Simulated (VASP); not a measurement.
A run of VASP 6.6.1 is set up as follows.

INCAR

```
SYSTEM = Ca3ZrN3
PREC = Accurate
ENCUT = 600
EDIFF = 1E-6
ISMEAR = 0
SIGMA = 0.15
LREAL = .False.
LASPH = .True.
NELM = 120
ALGO = Normal
ISIF = 2
LWAVE = .False.
LCHARG = .False.
GGA = PE
NBANDS = 38
GGA_COMPAT = .False.
```

The input KPOINTS:

```
Automatic mesh
0
Gamma
  3 3 2
  0 0 0
```

File POSCAR:

```
Ca3ZrN3
1.0
    4.1609014314     -3.8107792323      0.0000000000
    4.1609014314      3.8107792323      0.0000000000
    0.0000000000      0.0000000000      4.4004245069
Ca Zr N
3 1 3
Direct
    0.0000000000      0.5000000000      0.5000000000
    0.5000000000      0.0000000000      0.5000000000
    0.0000000000      0.0000000000      0.0000000000
    0.5000000000      0.5000000000      0.0000000000
    0.4163716324      0.4163716324      0.5000000000
    0.5836283676      0.5836283676      0.5000000000
    0.0000000000      0.0000000000      0.5000000000
```

Potentials or basis: VASP PAW PBE potentials, release 64 (Ca_sv, Zr_sv, N).

Run with:

```console
$ cat potpaw_PBE.64/Ca_sv/POTCAR potpaw_PBE.64/Zr_sv/POTCAR potpaw_PBE.64/N/POTCAR > POTCAR
$ mpirun -np 1 vasp_std > vasp.out
```

What does it give for the band gap on the k mesh?

Zero (an odd number of electrons rules out a gap without spin polarisation).

Predict the largest force.

0.096 eV/Å.

Stress tensor (GPa, compression positive):
```
 0.74  0.00  0.00
 0.00 -0.18  0.00
 0.00  0.00  0.26
```

Caveat: the k points lie up to 0.71 Å⁻¹ apart, too coarse for converged energies and pressures of a metal; an odd number of electrons without spin polarisation forces a metal; a magnetic or distorted state may lie lower.

The PBE single point behind this (7 atoms in its input) took 57 s (wall time) on one MPI rank of Intel Xeon (Emerald Rapids). The host was shared with other jobs, which can slow a run.
